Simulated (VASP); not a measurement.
KBr:

```
K Br
1.0
     0.00000    3.29096    3.29096
     3.29096    0.00000    3.29096
     3.29096    3.29096    0.00000
K Br
1 1
Cartesian
  3.2910 3.2910 3.2910
  0.0000 0.0000 0.0000
```

The cell was generated, and may not be a known phase.

* Program: VASP 6.6.1
* Task: relaxation of cell and atoms
* Functional: PBE
* Potentials or basis: VASP PAW PBE potentials, release 64 (K_sv, Br)
* Cutoff: 500 eV
* k mesh: 4 × 4 × 4
* Occupations: gaussian, width 0.15 eV
* Spin: no spin polarisation

At the start: pressure 0.9 GPa; volume 35.64 Å³/atom.

Problem. How do energy, volume and symmetry change on relaxing?

Solution. Over 3 steps the energy falls by 5.6 meV/atom and the volume is 37.86 Å³/atom (+6.2 %); space group Fm-3m (No. 225, to 0.1 Å) before and after.

Step by step:
| step | energy change (eV) | largest force (eV/Å) | pressure (GPa) | volume (Å³) |
| --- | --- | --- | --- | --- |
| 1 | 0.0000 | 0.0000 | 0.90 | 71.28 |
| 2 | -0.0085 | 0.0000 | 0.42 | 73.36 |
| 3 | -0.0112 | 0.0000 | -0.04 | 75.72 |

Final structure:
```
CELL_PARAMETERS angstrom
0.00000 3.35787 3.35787
3.35787 0.00000 3.35787
3.35787 3.35787 0.00000
ATOMIC_POSITIONS crystal
K 0.50000 0.50000 0.50000
Br 0.00000 0.00000 0.00000
```

Cost: the PBE cell relaxation behind this (2 atoms in its input) took 34 s of wall time on one MPI rank of Intel Xeon 6975P-C (Granite Rapids). Launch command: `mpirun -np 1 vasp_std > vasp.out`. The host was shared with other jobs, which can slow a run.
